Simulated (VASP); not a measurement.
Here is a VASP 6.6.1 calculation.

INCAR

```
SYSTEM = Co
ALGO = Normal
EDIFF = 1E-6
ENCUT = 520
GGA = PS
ISIF = 2
ISMEAR = -1
LASPH = .TRUE.
LCHARG = .FALSE.
LREAL = .FALSE.
LWAVE = .FALSE.
NBANDS = 16
NELM = 80
PREC = Accurate
SIGMA = 0.1
```

Contents of KPOINTS:

```
k-points
0
G
  14 14 8
  0 0 0
```

POSCAR

```
Co
1.0
    2.4236767716      0.0000000000      0.0000000000
   -1.2118383858      2.0989656548      0.0000000000
    0.0000000000      0.0000000000      3.9051864993
Co
2
Direct
    0.3333333333      0.6666666667      0.2500000000
    0.6666666667      0.3333333333      0.7500000000
```

Potentials or basis: VASP PAW PBE potentials, release 64 (Co).

Run with:

```sh
$ cat potpaw_PBE.64/Co/POTCAR > POTCAR
$ mpirun -np 1 vasp_std > vasp.out
```

**Question.** Estimate the pressure.

**Answer.** -0.8 GPa.

**Question.** Estimate the band gap on the k mesh.

**Answer.** Zero (bands 9 and 10 overlap by 1.68 eV).

Stress tensor (GPa, compression positive):
```
-0.76  0.00  0.00
 0.00 -0.76  0.00
 0.00  0.00 -0.85
```

Caveat: the PAW data sets were made with another functional, which shifts forces and pressure a little; the run has no spin polarisation. Spin polarisation is off, so any magnetic state and its effect on volume and gap are missing.

Cost: the PBEsol single point behind this (2 atoms in its input) needed 13 s of wall time on one MPI rank of Intel Xeon 6975P-C (Granite Rapids). The host was shared with other jobs.
